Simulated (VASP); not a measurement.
Wanted: the native input for a VASP 6.6.1 run.

| Quantity | Value |
| --- | --- |
| Task | relaxation of cell and atoms |
| Functional | LDA |
| Potentials or basis | VASP PAW LDA potentials, release 64 (Pd) |
| Cutoff | 500 eV |
| k mesh | 18 × 18 × 18 |
| Occupations | fermi-dirac, width 0.05 eV |
| Spin | no spin polarisation |
| Dipole correction | no |
| Further INCAR settings | ALGO = Normal; EDIFF = 1e-07; IBRION = 2; EDIFFG = -0.005; NSW = 60; ISIF = 3 |

The structure of Pd lies in POSCAR:

```
Pd
1.0
    0.0000000000      1.9211397313      1.9211397313
    1.9211397313      0.0000000000      1.9211397313
    1.9211397313      1.9211397313      0.0000000000
Pd
1
Direct
    0.0000000000      0.0000000000      0.0000000000
```

These files were run (other wordings do the same):

INCAR

```
PREC = Accurate
ENCUT = 500
EDIFF = 1E-7
ISMEAR = -1
SIGMA = 0.05
LREAL = False
LASPH = True
NELM = 120
ALGO = Normal
ISIF = 3
LWAVE = False
LCHARG = False
IBRION = 2
NSW = 60
EDIFFG = -0.005
GGA_COMPAT = False
NELMIN = 4
```

KPOINTS

```
Automatic mesh
0
Gamma
  18 18 18
```

Potentials or basis: VASP PAW LDA potentials, release 64 (Pd).

The run is started by

```sh
$ cat potpaw_LDA.64/Pd/POTCAR > POTCAR
$ mpirun -np 1 vasp_std > vasp.out
```

It gave:

The relaxed volume is 14.17 Å³/atom and the relaxed cell is a = 2.716 Å, b = 2.716 Å, c = 2.716 Å, α = 60.00°, β = 60.00°, γ = 60.00°. The space group after relaxing (to 0.1 Å) is Fm-3m (No. 225). The energy gained by relaxing is 0.0 meV/atom. The ionic steps are 3, the pressure after relaxing is 0.0 GPa and the band gap on the k mesh is zero (bands 5 and 6 overlap by 1.70 eV).

Run time: 30 s on 1 thread of Intel(R) Xeon(R) Processor (Emerald Rapids) (shared host), peak memory 0.15 GiB.
